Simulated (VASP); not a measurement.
# AgCl in VASP: single point with PBEsol

Aim: the single point of AgCl with PBEsol.

All numbers are computed with VASP 6.6.1; they aren't measurements. Logs are shortened: lines on timing, memory, paths and dates and some standing lists are left out, and cuts for length are marked.

## Step 1: The cell of the first run

The cell holds a slab with vacuum, 16 atoms: a = 3.852 Å, b = 3.852 Å, c = 32.067 Å, α = 90.00°, β = 90.00°, γ = 90.00°.

## Step 2: Single point, PBEsol

INCAR reads:

```
PREC = Accurate ; ENCUT = 520
EDIFF = 1E-7 ; ISMEAR = -1
SIGMA = 0.05 ; LREAL = Auto
LASPH = True ; NELM = 100
ALGO = Normal ; ISIF = 2
LWAVE = False ; LCHARG = False
GGA = PS ; NBANDS = 86
```

KPOINTS reads:

```
Automatic mesh
0
Gamma
  6 6 1
```

POSCAR reads:

```
AgCl
1.0
    2.7238740000      2.7238740000      0.0000000000
   -2.7238740000      2.7238740000      0.0000000000
    0.0000000000      0.0000000000     32.0671210000
Cl Ag
8 8
Direct
    0.5001470000      0.4949520000      0.2001020000
    0.5012830000      0.4968330000      0.3721670000
    0.4991300000      0.4986000000      0.5421150000
    0.4986630000      0.5002800000      0.7112280000
    0.0026410000      0.9949240000      0.2887740000
    0.0000830000      0.9988760000      0.4579990000
    0.9987000000      0.0017810000      0.6279870000
    0.9966030000      0.9959550000      0.7997780000
    0.9992750000      0.9944920000      0.2056650000
    0.0015890000      0.9959820000      0.3736160000
    0.9997930000      0.9985750000      0.5431300000
    0.9986310000      0.0005130000      0.7143550000
    0.5028830000      0.4941040000      0.2855790000
    0.5006950000      0.4985690000      0.4568560000
    0.4988420000      0.5025180000      0.6264480000
    0.4957070000      0.4950030000      0.7943400000
```

Potentials or basis: VASP PAW PBE potentials, release 64 (Cl, Ag).

Run with:

```sh
$ cat potpaw_PBE.64/Cl/POTCAR potpaw_PBE.64/Ag/POTCAR > POTCAR
$ mpirun -np 1 vasp_std > vasp.out
```

OUTCAR:

```text
PREC = Accurate
   ENCUT = 520
   EDIFF = 1E-7
   ISMEAR = -1
   LREAL = Auto
   LASPH = True
   NELM = 100
   ISIF = 2
   GGA = PS

 ion  position               nearest neighbor table
   1  0.500  0.495  0.200-   9 2.73   9 2.73   9 2.73   9 2.73  13 2.74
   2  0.501  0.497  0.372-  14 2.72  10 2.72  10 2.72  10 2.73  10 2.73  13 2.78
   3  0.499  0.499  0.542-  15 2.70  11 2.72  11 2.72  11 2.73  11 2.73  14 2.73
   4  0.499  0.500  0.711-  16 2.67  15 2.72  12 2.72  12 2.73  12 2.73  12 2.73
   5  0.003  0.995  0.289-   9 2.67  10 2.72  13 2.72  13 2.72  13 2.73  13 2.73
   6  0.000  0.999  0.458-  10 2.71  14 2.72  14 2.72  14 2.72  14 2.73  11 2.73
   7  0.999  0.002  0.628-  11 2.72  15 2.72  15 2.72  15 2.73  15 2.73  12 2.77
   8  0.997  0.996  0.800-  16 2.72  16 2.73  16 2.73  16 2.73  12 2.74
   9  0.999  0.994  0.206-   5 2.67   1 2.73   1 2.73   1 2.73   1 2.73
  10  0.002  0.996  0.374-   6 2.71   5 2.72   2 2.72   2 2.72   2 2.73   2 2.73
  11  1.000  0.999  0.543-   7 2.72   3 2.72   3 2.72   3 2.73   3 2.73   6 2.73
  12  0.999  0.001  0.714-   4 2.72   4 2.73   4 2.73   4 2.73   8 2.74   7 2.77
  13  0.503  0.494  0.286-   5 2.72   5 2.72   5 2.73   5 2.73   1 2.74   2 2.78
  14  0.501  0.499  0.457-   2 2.72   6 2.72   6 2.72   6 2.72   6 2.73   3 2.73
  15  0.499  0.503  0.626-   3 2.70   4 2.72   7 2.72   7 2.72   7 2.73   7 2.73
  16  0.496  0.495  0.794-   4 2.67   8 2.72   8 2.73   8 2.73   8 2.73

  LATTYP: Found a simple tetragonal cell.
 ALAT       =     3.8521395530
 C/A-ratio  =     8.3244961816

  Lattice vectors:

 A1 = (   2.7238740000,   2.7238740000,   0.0000000000)
 A2 = (  -2.7238740000,   2.7238740000,   0.0000000000)
 A3 = (   0.0000000000,   0.0000000000,  32.0671210000)

Analysis of symmetry for initial positions (statically):
=====================================================================
 Subroutine PRICEL returns:
 Original cell was already a primitive cell.

 Routine SETGRP: Setting up the symmetry group for a
 simple tetragonal supercell.

 Subroutine GETGRP returns: Found  1 space group operations
 (whereof  1 operations were pure point group operations)
 out of a pool of 16 trial point group operations.

The static configuration has the point symmetry C_1 .

Analysis of symmetry for dynamics (positions and initial velocities):
=====================================================================
 Subroutine PRICEL returns:
 Original cell was already a primitive cell.

 Routine SETGRP: Setting up the symmetry group for a
 simple tetragonal supercell.

 Subroutine GETGRP returns: Found  1 space group operations
 (whereof  1 operations were pure point group operations)
 out of a pool of 16 trial point group operations.

The dynamic configuration has the point symmetry C_1 .

 Subroutine INISYM returns: Found  1 space group operations
 (whereof  1 operations are pure point group operations),
 and found     1 'primitive' translations

----------------------------------------------------------------------------------------

                                     Primitive cell

  volume of cell :     475.8433

  direct lattice vectors                    reciprocal lattice vectors
     2.723874000  2.723874000  0.000000000     0.183562088  0.183562088  0.000000000
    -2.723874000  2.723874000  0.000000000    -0.183562088  0.183562088  0.000000000
     0.000000000  0.000000000 32.067121000     0.000000000  0.000000000  0.031184589

  length of vectors
     3.852139553  3.852139553 32.067121000     0.259595995  0.259595995  0.031184589

  position of ions in fractional coordinates (direct lattice)
     0.500147000  0.494952000  0.200102000
     0.501283000  0.496833000  0.372167000
     0.499130000  0.498600000  0.542115000
     0.498663000  0.500280000  0.711228000
     0.002641000  0.994924000  0.288774000
     0.000083000  0.998876000  0.457999000
[... 8 lines left out ...]
     0.498842000  0.502518000  0.626448000
     0.495707000  0.495003000  0.794340000

  ion indices of the primitive-cell ions
   primitive index   ion index
                 1           1
                 2           2
                 3           3
                 4           4
                 5           5
                 6           6
[... 8 lines left out ...]
                15          15
                16          16

----------------------------------------------------------------------------------------

 KPOINTS: Automatic mesh

Automatic generation of k-mesh.
 Grid dimensions read from file:
 generate k-points for:    6    6    1

 Generating k-lattice:

  Cartesian coordinates                     Fractional coordinates (reciprocal lattice)
     0.030593681  0.030593681  0.000000000     0.166666667  0.000000000  0.000000000
    -0.030593681  0.030593681  0.000000000     0.000000000  0.166666667  0.000000000
     0.000000000  0.000000000  0.031184589     0.000000000  0.000000000  1.000000000

  Length of vectors
     0.043265999  0.043265999  0.031184589

  Shift w.r.t. Gamma in fractional coordinates (k-lattice)
     0.000000000  0.000000000  0.000000000

 Subroutine IBZKPT returns following result:
 ===========================================

 Found     20 irreducible k-points:

 Following reciprocal coordinates:
            Coordinates               Weight
  0.000000  0.000000  0.000000      1.000000
  0.166667  0.000000  0.000000      2.000000
  0.000000  0.166667  0.000000      2.000000
  0.333333  0.000000  0.000000      2.000000
  0.000000  0.333333  0.000000      2.000000
  0.500000  0.000000  0.000000      1.000000
[... 12 lines left out ...]
 -0.333333  0.500000  0.000000      2.000000
  0.500000  0.500000  0.000000      1.000000
   k-points           NKPTS =     20   k-points in BZ     NKDIM =     20   number of bands    NBANDS=     86
   number of dos      NEDOS =    301   number of ions     NIONS =     16
   total plane-waves  NPLWV = 216000
   dimension x,y,z NGX =    30 NGY =   30 NGZ =  240
   dimension x,y,z NGXF=    60 NGYF=   60 NGZF=  480
   ions per type =               8   8
   NGX,Y,Z   is equivalent  to a cutoff of  12.95, 12.95, 12.44 a.u.
   NGXF,Y,Z  is equivalent  to a cutoff of  25.89, 25.89, 24.88 a.u.
 SYSTEM =  unknown system
   PREC   = accura    normal or accurate (medium, high low for compatibility)
   ISTART =      0    job   : 0-new  1-cont  2-samecut
   ICHARG =      2    charge: 1-file 2-atom 10-const
   ISPIN  =      1    spin polarized calculation?
   LNONCOLLINEAR =      F non collinear calculations
   LSORBIT =      F    spin-orbit coupling
   LASPH  =      T    aspherical Exc in radial PAW
   ENCUT  =  520.0 eV  38.22 Ry    6.18 a.u.   7.16  7.16 59.62*2*pi/ulx,y,z
   NELM   =    100;   NELMIN=  2; NELMDL= -5     # of ELM steps
   EDIFF  = 0.1E-06   stopping-criterion for ELM
   LREAL  =      T    real-space projection
   EDIFFG = 0.1E-05   stopping-criterion for IOM
   NSW    =      0    number of steps for IOM
   IBRION =     -1    ionic relax: 0-MD 1-quasi-New 2-CG
   NFREE  =      0    steps in history (QN), initial steepest desc. (CG)
   ISIF   =      2    stress and relaxation
   ISYM   =      2    0-nonsym 1-usesym 2-fastsym
   POTIM  = 0.5000    time-step for ionic-motion
   TEBEG  =    0.0;   TEEND  =   0.0 temperature during run
   PSTRESS=    0.0 pullay stress
   NELECT =     144.0000    total number of electrons
   NUPDOWN=      -1.0000    fix difference up-down
   EMIN   =  10.00;   EMAX   =-10.00  energy-range for DOS
   EFERMI =   0.00;   METHOD = LEGACY
   ISMEAR =    -1;   SIGMA  =   0.05  broadening in eV -4-tet -1-fermi 0-gaus
   EFERMI_NEDOS =   21; number of points for ismear=-14 and -15
   IALGO  =     38    algorithm
   IMIX   =      4    mixing-type and parameters
     AMIX     =   0.40;   BMIX     =  1.00
     AMIX_MAG =   1.60;   BMIX_MAG =  1.00
  volume/ion in A,a.u.               =      29.74       200.70
  Fermi-wavevector in a.u.,A,eV,Ry     =   1.099110  2.077016 16.436408  1.208042
  Thomas-Fermi vector in A             =   2.235499
   LORBIT       =      0    0 simple, 1 ext, 2 COOP (PROOUT), +10 PAW based schemes
   GGA     = PS    functional components
   LHFCALC =     F    Hartree Fock is set to
   AEXX    =    0.0000 exact exchange contribution
   IVDW    =     0    specifies the selected vdW correction
   LEPSILON=     F    determine dielectric tensor
   LRPA    =     F    only Hartree local field effects (RPA)
 non-spin polarized calculation
  energy-cutoff  :      520.00
  volume of cell :      475.84
 maximum number of plane-waves:     12868
 NGX is ok and might be reduce to    30

 number of electron     144.0000009 magnetization

 Free energy of the ion-electron system (eV)
  ---------------------------------------------------
  ext. energy  EPLUGINS =         0.00000000
  ---------------------------------------------------
  free energy    TOTEN  =       -48.12243955 eV

  energy without entropy =      -48.12239344  energy(sigma->0) =      -48.12241649

 E-fermi :   1.7541     XC(G=0):  -7.4762

 val. band max:        1.3087433754   @ k =   0.0000   0.5000   0.0000
 cond. band min:       2.1057765877   @ k =   0.0000   0.0000   0.0000
 fundamental gap:      0.7970332123
 Fermi energy:         1.7540931124

 k-point     1 :       0.0000    0.0000    0.0000
  band No.  band energies     occupation
      1     -14.1909      2.00000
      2     -14.1435      2.00000
      3     -14.0533      2.00000
      4     -13.8976      2.00000
      5     -13.7761      2.00000
      6     -13.7182      2.00000
[... 76 lines left out ...]
     83       7.6626      0.00000
     84       8.3329      0.00000

 k-point     2 :       0.1667    0.0000    0.0000
  band No.  band energies     occupation
      1     -14.1104      2.00000
      2     -14.0685      2.00000
      3     -13.9863      2.00000
      4     -13.8425      2.00000
      5     -13.7296      2.00000
      6     -13.6766      2.00000
[... 1555 lines left out ...]
     83       7.8907      0.00000
     84       7.9039      0.00000

 k-point    20 :       0.5000    0.5000    0.0000
  band No.  band energies     occupation
      1     -13.7430      2.00000
      2     -13.7205      2.00000
      3     -13.6486      2.00000
      4     -13.6431      2.00000
      5     -13.6034      2.00000
      6     -13.5884      2.00000
[... 76 lines left out ...]
     83       8.8053      0.00000
     84       8.8065      0.00000
 [bands above 84 left out]

------------------------ aborting loop because EDIFF is reached ----------------------------------------

  FORCE on cell =-STRESS in cart. coord.  units (eV):
  Direction    XX          YY          ZZ          XY          YZ          ZX
  --------------------------------------------------------------------------------------
  -------------------------------------------------------------------------------------
  Total       -2.4076600     -2.4062787     -0.2687381     -0.0003249     -0.0007125      0.0073657
  in kB       -8.1066562     -8.1020050     -0.9048485     -0.0010941     -0.0023990      0.0248005
  external PRESSURE =      -5.7045032 kB  Pullay stress =       0.0000000 kB

 VOLUME and BASIS-vectors are now :
 -----------------------------------------------------------------------------
  energy-cutoff  :      520.00
  volume of cell :      475.84
      direct lattice vectors                 reciprocal lattice vectors
     2.723874000  2.723874000  0.000000000     0.183562088  0.183562088  0.000000000
    -2.723874000  2.723874000  0.000000000    -0.183562088  0.183562088  0.000000000
     0.000000000  0.000000000 32.067121000     0.000000000  0.000000000  0.031184589

 POSITION                                       TOTAL-FORCE (eV/Angst)
 -----------------------------------------------------------------------------------
      0.01415      2.71052      6.41670        -0.001506     -0.001531      0.000362
      0.01212      2.71874     11.93432         0.004629     -0.002062     -0.028243
      0.00144      2.71769     17.38407         0.001488      0.004953     -0.009273
     -0.00440      2.72099     22.80703        -0.000629      0.000720     -0.016532
     -2.70285      2.71724      9.26015         0.001819     -0.002192      0.019601
     -2.72059      2.72104     14.68671         0.003613      0.000778      0.001730
[... 8 lines left out ...]
     -0.01001      2.72758     20.08838         0.003579     -0.002297      0.006521
      0.00192      2.69857     25.47220         0.000980      0.002559     -0.002452
 -----------------------------------------------------------------------------------
    total drift:                               -0.001103      0.001276      0.000014

  FREE ENERGIE OF THE ION-ELECTRON SYSTEM (eV)
  ---------------------------------------------------
  free  energy   TOTEN  =       -48.1224395462 eV

  energy  without entropy=      -48.1223934378  energy(sigma->0) =      -48.12241649
```

Run time: 22 min. Hardware: 1 thread of Oxide Virtual Turin-like, shared host; peak memory 0.75 GiB.

What came out:

| Property | Result |
| --- | --- |
| Free energy | -48.1224 eV |
| Largest force | 0.029 eV/Å |
| Band gap on the k mesh | 0.80 eV (least direct gap 2.19 eV) |

Forces in eV/Å, atoms in the order of the input:
```
Cl  -0.002 -0.002  0.000
Cl   0.005 -0.002 -0.028
Cl   0.001  0.005 -0.009
Cl  -0.001  0.001 -0.017
Cl   0.002 -0.002  0.020
Cl   0.004  0.001  0.002
Cl   0.001  0.001  0.013
Cl  -0.001 -0.002  0.005
Ag   0.002  0.001 -0.001
Ag  -0.004  0.002 -0.005
Ag  -0.003 -0.002  0.000
Ag   0.000 -0.001 -0.001
Ag  -0.004  0.001  0.004
Ag  -0.005 -0.001  0.013
Ag   0.004 -0.002  0.007
Ag   0.001  0.003 -0.002
```

Caveat: there is no dipole correction, which matters where the two faces differ; semilocal functionals underestimate gaps, and a narrow one can read as zero; the PAW data sets were made with another functional, which shifts forces and pressure a little.
